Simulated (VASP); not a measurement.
# Cs2P6Pd (Fm-3m) in VASP: single point with PBE

Aim: the single point of Cs2P6Pd with PBE.

Everything below comes from runs of VASP 6.6.1. Logs are shortened: lines on timing, memory, paths and dates and some standing lists are left out, and cuts for length are marked.

## Step 1: The cell of the first run

It takes space group Fm-3m (No. 225, cubic). The conventional cell has a = 9.029 Å, b = 9.029 Å, c = 9.029 Å, α = 90.00°, β = 90.00°, γ = 90.00°. Pd (site symmetry m-3m) has 6 P at 2.08 Å within 2.7 Å. Cs (site symmetry -43m) has 12 P at 3.20 Å and 4 Pd at 3.91 Å within 4.2 Å. Within 2.7 Å of P (site symmetry 4mm) lie 1 Pd at 2.08 Å.

## Step 2: Single point, PBE

POSCAR

```
Cs2P6Pd
1.0
    0.0000000000      4.5146870000      4.5146870000
    4.5146870000      0.0000000000      4.5146870000
    4.5146870000      4.5146870000      0.0000000000
Pd Cs P
1 2 6
Direct
    0.0000000000      0.0000000000      0.0000000000
    0.2500000000      0.2500000000      0.2500000000
    0.7500000000      0.7500000000      0.7500000000
    0.7700000000      0.2300000000      0.2300000000
    0.2300000000      0.7700000000      0.2300000000
    0.2300000000      0.7700000000      0.7700000000
    0.7700000000      0.2300000000      0.7700000000
    0.2300000000      0.2300000000      0.7700000000
    0.7700000000      0.7700000000      0.2300000000
```

INCAR.step1

```
PREC = Accurate ; ENCUT = 400
EDIFF = 1E-6 ; ISMEAR = -1
SIGMA = 0.1 ; LREAL = F
LASPH = T ; NELM = 120
ALGO = Normal ; ISIF = 2
LWAVE = F ; LCHARG = T
LMAXMIX = 4 ; GGA = PE
NBANDS = 39 ; GGA_COMPAT = F
NEDOS = 2001 ; LORBIT = 11
```

KPOINTS.step1

```
regular mesh
0
Gamma
  7 7 7
```

INCAR.step2

```
PREC = Accurate ; ENCUT = 400
EDIFF = 1E-6 ; ISMEAR = -5
SIGMA = 0.1 ; LREAL = F
LASPH = T ; NELM = 120
ALGO = Normal ; ISIF = 2
LWAVE = F ; LCHARG = F
LMAXMIX = 4 ; GGA = PE
LORBIT = 11 ; NBANDS = 39
NEDOS = 2001 ; ICHARG = 11
GGA_COMPAT = F
```

KPOINTS.step2

```
regular mesh
0
Gamma
  11 11 11
```

Potentials or basis: VASP PAW PBE potentials, release 64 (Pd, Cs_sv, P).

On the command line:

```
$ cat potpaw_PBE.64/Pd/POTCAR potpaw_PBE.64/Cs_sv/POTCAR potpaw_PBE.64/P/POTCAR > POTCAR
$ cp INCAR.step1 INCAR
$ cp KPOINTS.step1 KPOINTS
$ mpirun -np 1 vasp_std > vasp.out
$ cp INCAR.step2 INCAR
$ cp KPOINTS.step2 KPOINTS
$ mpirun -np 1 vasp_std > vasp.out
```

OUTCAR:

```text
PREC = Accurate
   ENCUT = 400
   EDIFF = 1E-6
   ISMEAR = -5
   LREAL = F
   LASPH = T
   NELM = 120
   ISIF = 2
   GGA = PE
   LORBIT = 11
   ICHARG = 11

 ion  position               nearest neighbor table
   1  0.000  0.000  0.000-   4 2.08   5 2.08   6 2.08   7 2.08   8 2.08   9 2.08
   2  0.250  0.250  0.250-
   3  0.750  0.750  0.750-
   4  0.770  0.230  0.230-   1 2.08   5 2.94   7 2.94   8 2.94   9 2.94
   5  0.230  0.770  0.230-   1 2.08   4 2.94   6 2.94   8 2.94   9 2.94
   6  0.230  0.770  0.770-   1 2.08   5 2.94   7 2.94   8 2.94   9 2.94
   7  0.770  0.230  0.770-   1 2.08   4 2.94   6 2.94   8 2.94   9 2.94
   8  0.230  0.230  0.770-   1 2.08   4 2.94   5 2.94   6 2.94   7 2.94
   9  0.770  0.770  0.230-   1 2.08   4 2.94   5 2.94   6 2.94   7 2.94

  LATTYP: Found a face centered cubic cell.
 ALAT       =     9.0293740000

  Lattice vectors:

 A1 = (   0.0000000000,   4.5146870000,   4.5146870000)
 A2 = (   4.5146870000,   0.0000000000,   4.5146870000)
 A3 = (   4.5146870000,   4.5146870000,   0.0000000000)

Analysis of symmetry for initial positions (statically):
=====================================================================
 Subroutine PRICEL returns:
 Original cell was already a primitive cell.

 Routine SETGRP: Setting up the symmetry group for a
 face centered cubic supercell.

 Subroutine GETGRP returns: Found 48 space group operations
 (whereof 48 operations were pure point group operations)
 out of a pool of 48 trial point group operations.

The static configuration has the point symmetry O_h .

Analysis of symmetry for dynamics (positions and initial velocities):
=====================================================================
 Subroutine PRICEL returns:
 Original cell was already a primitive cell.

 Routine SETGRP: Setting up the symmetry group for a
 face centered cubic supercell.

 Subroutine GETGRP returns: Found 48 space group operations
 (whereof 48 operations were pure point group operations)
 out of a pool of 48 trial point group operations.

The dynamic configuration has the point symmetry O_h .

 Subroutine INISYM returns: Found 48 space group operations
 (whereof 48 operations are pure point group operations),
 and found     1 'primitive' translations

----------------------------------------------------------------------------------------

                                     Primitive cell

  volume of cell :     184.0403

  direct lattice vectors                    reciprocal lattice vectors
     0.000000000  4.514687000  4.514687000    -0.110749649  0.110749649  0.110749649
     4.514687000  0.000000000  4.514687000     0.110749649 -0.110749649  0.110749649
     4.514687000  4.514687000  0.000000000     0.110749649  0.110749649 -0.110749649

  length of vectors
     6.384731585  6.384731585  6.384731585     0.191824019  0.191824019  0.191824019

  position of ions in fractional coordinates (direct lattice)
     0.000000000  0.000000000  0.000000000
     0.250000000  0.250000000  0.250000000
     0.750000000  0.750000000  0.750000000
     0.770000000  0.230000000  0.230000000
     0.230000000  0.770000000  0.230000000
     0.230000000  0.770000000  0.770000000
     0.770000000  0.230000000  0.770000000
     0.230000000  0.230000000  0.770000000
     0.770000000  0.770000000  0.230000000

  ion indices of the primitive-cell ions
   primitive index   ion index
                 1           1
                 2           2
                 3           3
                 4           4
                 5           5
                 6           6
                 7           7
                 8           8
                 9           9

----------------------------------------------------------------------------------------

 KPOINTS: regular mesh

Automatic generation of k-mesh.
 Grid dimensions read from file:
 generate k-points for:   11   11   11

 Generating k-lattice:

  Cartesian coordinates                     Fractional coordinates (reciprocal lattice)
    -0.010068150  0.010068150  0.010068150     0.090909091  0.000000000  0.000000000
     0.010068150 -0.010068150  0.010068150     0.000000000  0.090909091  0.000000000
     0.010068150  0.010068150 -0.010068150     0.000000000  0.000000000  0.090909091

  Length of vectors
     0.017438547  0.017438547  0.017438547

  Shift w.r.t. Gamma in fractional coordinates (k-lattice)
     0.000000000  0.000000000  0.000000000

 TETIRR: Found    201 inequivalent tetrahedra from     7986

 Subroutine IBZKPT returns following result:
 ===========================================

 Found     56 irreducible k-points:

 Following reciprocal coordinates:
            Coordinates               Weight
  0.000000  0.000000  0.000000      1.000000
  0.090909  0.000000  0.000000      8.000000
  0.181818  0.000000  0.000000      8.000000
  0.272727  0.000000  0.000000      8.000000
  0.363636  0.000000  0.000000      8.000000
  0.454545  0.000000  0.000000      8.000000
[... 16 lines left out ...]
 -0.272727  0.181818  0.000000     24.000000
 -0.181818  0.181818  0.000000     12.000000
 [... further k-points ...]
   k-points           NKPTS =     56   k-points in BZ     NKDIM =     56   number of bands    NBANDS=     39
   number of dos      NEDOS =   2001   number of ions     NIONS =      9
   total plane-waves  NPLWV =  74088
   dimension x,y,z NGX =    42 NGY =   42 NGZ =   42
   dimension x,y,z NGXF=    84 NGYF=   84 NGZF=   84
   ions per type =               1   2   6
   NGX,Y,Z   is equivalent  to a cutoff of  10.94, 10.94, 10.94 a.u.
   NGXF,Y,Z  is equivalent  to a cutoff of  21.87, 21.87, 21.87 a.u.
 SYSTEM =  unknown system
   PREC   = accura    normal or accurate (medium, high low for compatibility)
   ISTART =      0    job   : 0-new  1-cont  2-samecut
   ICHARG =     11    charge: 1-file 2-atom 10-const
   ISPIN  =      1    spin polarized calculation?
   LNONCOLLINEAR =      F non collinear calculations
   LSORBIT =      F    spin-orbit coupling
   LASPH  =      T    aspherical Exc in radial PAW
   ENCUT  =  400.0 eV  29.40 Ry    5.42 a.u.  10.41 10.41 10.41*2*pi/ulx,y,z
   NELM   =    120;   NELMIN=  2; NELMDL=  0     # of ELM steps
   EDIFF  = 0.1E-05   stopping-criterion for ELM
   LREAL  =      F    real-space projection
   EDIFFG = 0.1E-04   stopping-criterion for IOM
   NSW    =      0    number of steps for IOM
   IBRION =     -1    ionic relax: 0-MD 1-quasi-New 2-CG
   NFREE  =      0    steps in history (QN), initial steepest desc. (CG)
   ISIF   =      2    stress and relaxation
   ISYM   =      2    0-nonsym 1-usesym 2-fastsym
   POTIM  = 0.5000    time-step for ionic-motion
   TEBEG  =    0.0;   TEEND  =   0.0 temperature during run
   PSTRESS=    0.0 pullay stress
   NELECT =      58.0000    total number of electrons
   NUPDOWN=      -1.0000    fix difference up-down
   EMIN   =  10.00;   EMAX   =-10.00  energy-range for DOS
   EFERMI =   0.00;   METHOD = LEGACY
   ISMEAR =    -5;   SIGMA  =   0.10  broadening in eV -4-tet -1-fermi 0-gaus
   EFERMI_NEDOS =   21; number of points for ismear=-14 and -15
   IALGO  =     38    algorithm
   IMIX   =      4    mixing-type and parameters
     AMIX     =   0.40;   BMIX     =  1.00
     AMIX_MAG =   1.60;   BMIX_MAG =  1.00
  volume/ion in A,a.u.               =      20.45       138.00
  Fermi-wavevector in a.u.,A,eV,Ry     =   1.114072  2.105290 16.886952  1.241156
  Thomas-Fermi vector in A             =   2.250663
   LORBIT       =     11    0 simple, 1 ext, 2 COOP (PROOUT), +10 PAW based schemes
   GGA     = PE    functional components
   LHFCALC =     F    Hartree Fock is set to
   AEXX    =    0.0000 exact exchange contribution
   IVDW    =     0    specifies the selected vdW correction
   LEPSILON=     F    determine dielectric tensor
   LRPA    =     F    only Hartree local field effects (RPA)
 non-spin polarized calculation
 Fermi weights with tetrahedron method with Bloechl corrections
  energy-cutoff  :      400.00
  volume of cell :      184.04
 maximum number of plane-waves:      3383
 NGX is ok and might be reduce to    42

 number of electron      58.0000000 magnetization

 Free energy of the ion-electron system (eV)
  ---------------------------------------------------
  ext. energy  EPLUGINS =         0.00000000
  ---------------------------------------------------
  free energy    TOTEN  =       -27.13130276 eV

  energy without entropy =      -27.13130276  energy(sigma->0) =      -27.13130276

 E-fermi :   5.7429     XC(G=0): -10.4196

 val. band max:        5.7426260820   @ k =   0.4545   0.1818   0.0909
 cond. band min:       5.7202419843   @ k =  -0.3636   0.1818   0.0000
 fundamental gap:     -0.0223840977
 Fermi energy:         5.7429208741

 k-point     1 :       0.0000    0.0000    0.0000
  band No.  band energies     occupation
      1     -14.8421      2.00000
      2     -14.6577      2.00000
      3      -6.9989      2.00000
      4      -5.0344      2.00000
      5      -5.0344      2.00000
      6      -4.3020      2.00000
[... 31 lines left out ...]
     38      10.1945      0.00000
     39      10.7262      0.00000
[... 964 lines left out ...]
     38      10.8735      0.00000
     39      11.3456      0.00000

 [... further k-points ...]

------------------------ aborting loop because EDIFF is reached ----------------------------------------

  FORCE on cell =-STRESS in cart. coord.  units (eV):
  Direction    XX          YY          ZZ          XY          YZ          ZX
  --------------------------------------------------------------------------------------
  -------------------------------------------------------------------------------------
  Total       34.3399609     34.3399609     34.3399609     -0.0000000     -0.0000000      0.0000000
  in kB      298.9492336    298.9492336    298.9492336     -0.0000000     -0.0000000      0.0000000
  external PRESSURE =     298.9492336 kB  Pullay stress =       0.0000000 kB

 VOLUME and BASIS-vectors are now :
 -----------------------------------------------------------------------------
  energy-cutoff  :      400.00
  volume of cell :      184.04
      direct lattice vectors                 reciprocal lattice vectors
     0.000000000  4.514687000  4.514687000    -0.110749649  0.110749649  0.110749649
     4.514687000  0.000000000  4.514687000     0.110749649 -0.110749649  0.110749649
     4.514687000  4.514687000  0.000000000     0.110749649  0.110749649 -0.110749649

 POSITION                                       TOTAL-FORCE (eV/Angst)
 -----------------------------------------------------------------------------------
      0.00000      0.00000      0.00000        -0.000000      0.000000      0.000000
      2.25734      2.25734      2.25734         0.000000     -0.000000      0.000000
      6.77203      6.77203      6.77203         0.000000      0.000000     -0.000000
      2.07676      4.51469      4.51469         5.297859      0.000000      0.000000
      4.51469      2.07676      4.51469        -0.000000      5.297859      0.000000
      6.95262      4.51469      4.51469        -5.297859      0.000000      0.000000
      4.51469      6.95262      4.51469        -0.000000     -5.297859      0.000000
      4.51469      4.51469      2.07676        -0.000000      0.000000      5.297859
      4.51469      4.51469      6.95262        -0.000000      0.000000     -5.297859
 -----------------------------------------------------------------------------------
    total drift:                               -0.000000      0.000000      0.000000

  FREE ENERGIE OF THE ION-ELECTRON SYSTEM (eV)
  ---------------------------------------------------
  free  energy   TOTEN  =       -27.1313027601 eV

  energy  without entropy=      -27.1313027601  energy(sigma->0) =      -27.13130276

 total charge

# of ion       s       p       d       tot
------------------------------------------
    1        0.911   1.502   9.136  11.549
    2        1.862   4.641   0.176   6.679
    3        1.862   4.641   0.176   6.679
    4        1.136   1.311   0.000   2.447
    5        1.136   1.311   0.000   2.447
    6        1.136   1.311   0.000   2.447
    7        1.136   1.311   0.000   2.447
    8        1.136   1.311   0.000   2.447
    9        1.136   1.311   0.000   2.447
--------------------------------------------------
tot         11.452  18.651   9.488  39.592
```

Run time: 6 min. Hardware: 1 thread of Intel Xeon (Emerald Rapids), shared host; peak memory 0.39 GiB.

Results:

* Valence electrons inside the program's atomic spheres: Pd 11.55; Cs 6.68; P 2.45

Caveat: spin-orbit coupling is left out, which moves the levels of the heavy elements.
